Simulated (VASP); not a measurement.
# La2In8Rh (P4/mmm) in VASP: a series of runs, part 2 of 2

VASP 6.6.1.

**3. Relaxation of cell and atoms, PBEsol**

Contents of INCAR:

```
SYSTEM = La2In8Rh
PREC     = Accurate       ! precision mode
ENCUT    = 500            ! plane-wave cutoff, eV
EDIFF    = 1E-7           ! SCF threshold, eV
ISMEAR   = -1             ! smearing method
SIGMA    = 0.1            ! smearing width, eV
LREAL    = .False.        ! projectors in reciprocal space
LASPH    = .True.         ! aspherical terms in the spheres
NELM     = 200            ! most SCF steps
ALGO     = Normal         ! electronic algorithm
ISIF     = 3              ! what is computed and relaxed
LWAVE    = .False.        ! write WAVECAR
LCHARG   = .False.        ! write CHGCAR
GGA      = PS             ! functional
IBRION   = 2              ! ionic algorithm
NSW      = 80             ! ionic steps
EDIFFG   = -0.01          ! ionic threshold
GGA_COMPAT= .False.      
NELMIN   = 4            
LMAXMIX  = 6              ! l up to which the mixer works
KPAR     = 4
```

Contents of KPOINTS:

```
regular mesh
0
Gamma
  7 7 3
  0 0 0
```

Contents of POSCAR:

```
La2In8Rh
1.0
    4.6980000000      0.0000000000      0.0000000000
    0.0000000000      4.6980000000      0.0000000000
    0.0000000000      0.0000000000     12.3440000000
La In Rh
2 8 1
Direct
    0.0000000000      0.0000000000      0.3062700000
    0.0000000000      0.0000000000      0.6937300000
    0.5000000000      0.0000000000      0.5000000000
    0.0000000000      0.5000000000      0.5000000000
    0.5000000000      0.0000000000      0.1178800000
    0.0000000000      0.5000000000      0.1178800000
    0.5000000000      0.0000000000      0.8821200000
    0.0000000000      0.5000000000      0.8821200000
    0.5000000000      0.5000000000      0.3036800000
    0.5000000000      0.5000000000      0.6963200000
    0.0000000000      0.0000000000      0.0000000000
```

Potentials or basis: VASP PAW PBE potentials, release 64 (La, In_d, Rh_pv).

Started as:

```
$ cat potpaw_PBE.64/La/POTCAR potpaw_PBE.64/In_d/POTCAR potpaw_PBE.64/Rh_pv/POTCAR > POTCAR
$ mpirun -np 4 vasp_std > vasp.out
```

OUTCAR:

```text
SYSTEM = La2In8Rh
   PREC = Accurate
   ENCUT = 500
   EDIFF = 1E-7
   ISMEAR = -1
   LREAL = .False.
   LASPH = .True.
   NELM = 200
   ISIF = 3
   GGA = PS
   IBRION = 2
   NSW = 80
   EDIFFG = -0.01
   NELMIN = 4

 ion  position               nearest neighbor table
   1  0.000  0.000  0.306-   5 3.31   6 3.31   6 3.31   5 3.31   9 3.32   9 3.32   9 3.32   9 3.32
                             3 3.35   4 3.35   4 3.35   3 3.35
   2  0.000  0.000  0.694-   7 3.31   8 3.31   8 3.31   7 3.31  10 3.32  10 3.32  10 3.32  10 3.32
                             3 3.35   4 3.35   4 3.35   3 3.35
   3  0.500  0.000  0.500-   4 3.32   4 3.32   4 3.32   4 3.32   1 3.35   2 3.35   1 3.35   2 3.35
                            10 3.37   9 3.37   9 3.37  10 3.37
   4  0.000  0.500  0.500-   3 3.32   3 3.32   3 3.32   3 3.32   2 3.35   2 3.35   1 3.35   1 3.35
                            10 3.37   9 3.37  10 3.37   9 3.37
   5  0.500  0.000  0.118-  11 2.76  11 2.76   7 2.91   9 3.28   9 3.28   1 3.31   1 3.31   6 3.32
                             6 3.32   6 3.32   6 3.32
   6  0.000  0.500  0.118-  11 2.76  11 2.76   8 2.91   9 3.28   9 3.28   1 3.31   1 3.31   5 3.32
                             5 3.32   5 3.32   5 3.32
   7  0.500  0.000  0.882-  11 2.76  11 2.76   5 2.91  10 3.28  10 3.28   2 3.31   2 3.31   8 3.32
                             8 3.32   8 3.32   8 3.32
   8  0.000  0.500  0.882-  11 2.76  11 2.76   6 2.91  10 3.28  10 3.28   2 3.31   2 3.31   7 3.32
                             7 3.32   7 3.32   7 3.32
   9  0.500  0.500  0.304-   5 3.28   6 3.28   5 3.28   6 3.28   1 3.32   1 3.32   1 3.32   1 3.32
                             3 3.37   4 3.37   3 3.37   4 3.37
[... 339 lines left out ...]
 number of electron     140.9999989 magnetization

------------------------ aborting loop because EDIFF is reached ----------------------------------------
[... 85 lines left out ...]
--------------------------------------- Ionic step       13  -------------------------------------------

 number of electron     140.9999993 magnetization

 Free energy of the ion-electron system (eV)
  ---------------------------------------------------
  ext. energy  EPLUGINS =         0.00000000
  ---------------------------------------------------
  free energy    TOTEN  =       -48.37596014 eV

  energy without entropy =      -48.21480036  energy(sigma->0) =      -48.29538025

 E-fermi :   8.5856     XC(G=0): -10.8627

 val. band max:        8.5795794107   @ k =   0.1429   0.1429   0.0000
 cond. band min:       8.6084306603   @ k =   0.1429   0.1429   0.3333
 fundamental gap:      0.0288512496
 Fermi energy:         8.5855613216

 k-point     1 :       0.0000    0.0000    0.0000
  band No.  band energies     occupation
      1     -37.3624      2.00000
      2     -37.3624      2.00000
      3     -37.3019      2.00000
      4     -23.8412      2.00000
      5     -23.8386      2.00000
      6      -7.8441      2.00000
[... 1689 lines left out ...]
     81      10.8747      0.00000
     82      10.8843      0.00000
 [bands above 82 left out]

------------------------ aborting loop because EDIFF is reached ----------------------------------------

  FORCE on cell =-STRESS in cart. coord.  units (eV):
  Direction    XX          YY          ZZ          XY          YZ          ZX
  --------------------------------------------------------------------------------------
  -------------------------------------------------------------------------------------
  Total        0.0120842      0.0120842      0.0434228      0.0000000      0.0000000     -0.0000000
  in kB        0.0721350      0.0721350      0.2592078      0.0000000      0.0000000     -0.0000000
  external PRESSURE =       0.1344926 kB  Pullay stress =       0.0000000 kB
[... 26 lines left out ...]
  FREE ENERGIE OF THE ION-ELECTRON SYSTEM (eV)
  ---------------------------------------------------
  free  energy   TOTEN  =       -48.3759601384 eV

  energy  without entropy=      -48.2148003597  energy(sigma->0) =      -48.29538025

 reached required accuracy - stopping structural energy minimisation
```

OSZICAR:

```text
N       E                     dE             d eps       ncg     rms          rms(c)
DAV:   1     0.179495529154E+04    0.17950E+04   -0.58404E+04  3368   0.246E+03
DAV:   2     0.382679666026E+03   -0.14123E+04   -0.13427E+04  3360   0.616E+02
DAV:   3     0.152921996972E+02   -0.36739E+03   -0.35080E+03  3632   0.305E+02
[... 179 lines left out ...]
DAV:   5    -0.483759661683E+02    0.52845E-04   -0.39747E-04  5856   0.148E-01    0.327E-02
DAV:   6    -0.483759603087E+02    0.58596E-05   -0.11235E-04  4304   0.889E-02    0.191E-02
DAV:   7    -0.483759610979E+02   -0.78921E-06   -0.21362E-05  5204   0.333E-02    0.137E-02
DAV:   8    -0.483759609781E+02    0.11983E-06   -0.77876E-06  4416   0.244E-02    0.760E-03
DAV:   9    -0.483759601113E+02    0.86683E-06   -0.32349E-06  5380   0.101E-02    0.304E-03
DAV:  10    -0.483759601384E+02   -0.27107E-07   -0.51565E-07  3236   0.465E-03
  13 F= -.48375960E+02 E0= -.48295380E+02  d E =-.215519E-03
```

CONTCAR:

```text
La2In8Rh
   1.00000000000000
     4.6765723188236166   -0.0000000000000000   -0.0000000000000000
     0.0000000000000000    4.6765723188236166    0.0000000000000000
     0.0000000000000000    0.0000000000000000   12.2722817778000337
  La              In              Rh
     2     8     1
Direct
     0.0000000000000000    0.0000000000000000    0.3060696028477078
     0.0000000000000000    0.0000000000000000    0.6939303971522922
     0.5000000000000000    0.0000000000000000    0.5000000000000000
     0.0000000000000000    0.5000000000000000    0.5000000000000000
     0.5000000000000000    1.0000000000000000    0.1191178051037675
     0.0000000000000000    0.5000000000000000    0.1191178051037675
     0.5000000000000000    0.0000000000000000    0.8808821948962324
     1.0000000000000000    0.5000000000000000    0.8808821948962324
     0.5000000000000000    0.5000000000000000    0.3069561644808285
     0.5000000000000000    0.5000000000000000    0.6930438355191715
     0.0000000000000000    0.0000000000000000    1.0000000000000000

  0.00000000E+00  0.00000000E+00  0.00000000E+00
  0.00000000E+00  0.00000000E+00  0.00000000E+00
  0.00000000E+00  0.00000000E+00  0.00000000E+00
  0.00000000E+00  0.00000000E+00  0.00000000E+00
  0.00000000E+00  0.00000000E+00  0.00000000E+00
  0.00000000E+00  0.00000000E+00  0.00000000E+00
  0.00000000E+00  0.00000000E+00  0.00000000E+00
  0.00000000E+00  0.00000000E+00  0.00000000E+00
  0.00000000E+00  0.00000000E+00  0.00000000E+00
  0.00000000E+00  0.00000000E+00  0.00000000E+00
  0.00000000E+00  0.00000000E+00  0.00000000E+00
```

Run time: 18 min. Hardware: 4 MPI ranks of Intel Xeon 6975P-C (Granite Rapids), shared host; peak memory 0.62 GiB.

What came out:

| Quantity | Value |
| --- | --- |
| Free energy | -48.3760 eV |
| Relaxed volume | 24.40 Å³/atom |
| Relaxed cell | a = 4.677 Å, b = 4.677 Å, c = 12.272 Å, α = 90.00°, β = 90.00°, γ = 90.00° |
| Space group after relaxing (to 0.1 Å) | P4/mmm (No. 123) |
| Energy gained by relaxing | 1.6 meV/atom |
| Ionic steps | 13 |
| Pressure after relaxing | 0.0 GPa |
| Largest force after relaxing | 0.005 eV/Å |
| Band gap on the k mesh | zero (an odd number of electrons rules out a gap without spin polarisation) |

Forces in eV/Å, atoms in the order of the input:
```
La   0.000  0.000 -0.005
La   0.000  0.000  0.005
In   0.000  0.000  0.000
In   0.000  0.000  0.000
In   0.000  0.000 -0.003
In   0.000  0.000 -0.003
In   0.000  0.000  0.003
In   0.000  0.000  0.003
In   0.000  0.000  0.004
In   0.000  0.000 -0.004
Rh   0.000  0.000  0.000
```

The path:
```tsv
step	energy change (eV)	largest force (eV/Å)	pressure (GPa)	volume (Å³)
1	0.0000	0.0934	-0.95	272.45
2	-0.0098	0.1023	0.55	266.70
3	-0.0124	0.0994	0.06	268.54
4	-0.0124	0.0996	0.09	268.46
5	-0.0145	0.0761	0.05	268.46
6	-0.0154	0.0736	0.02	268.47
7	-0.0162	0.0616	-0.01	268.57
8	-0.0171	0.0382	-0.07	268.77
9	-0.0162	0.0238	-0.19	269.17
10	-0.0172	0.0266	-0.10	268.87
11	-0.0176	0.0115	0.05	268.27
12	-0.0176	0.0103	0.06	268.25
13	-0.0178	0.0050	0.01	268.40
```

Final structure:
```
CELL_PARAMETERS angstrom
4.67657 0.00000 0.00000
0.00000 4.67657 0.00000
0.00000 0.00000 12.27228
ATOMIC_POSITIONS crystal
La 0.00000 0.00000 0.30607
La 0.00000 0.00000 0.69393
In 0.50000 0.00000 0.50000
In 0.00000 0.50000 0.50000
In 0.50000 0.00000 0.11912
In 0.00000 0.50000 0.11912
In 0.50000 0.00000 0.88088
In 0.00000 0.50000 0.88088
In 0.50000 0.50000 0.30696
In 0.50000 0.50000 0.69304
Rh 0.00000 0.00000 0.00000
```

Levels at points of the mesh, in eV from the Fermi level:
| k point | band 66 | band 67 | band 68 | band 69 | band 70 | band 71 | band 72 | band 73 | band 74 | band 75 |
| --- | --- | --- | --- | --- | --- | --- | --- | --- | --- | --- |
| (0.00, 0.00, 0.00) | -1.19 | -1.19 | -0.67 | -0.20 | -0.08 | 0.53 | 0.53 | 0.56 | 1.52 | 1.52 |

Caveat: the PAW data sets were made with another functional, which shifts forces and pressure a little; spin-orbit coupling is left out, which moves the levels of the heavy elements.

The gap in the log of VASP goes by the Fermi energy; the results here count the filled bands.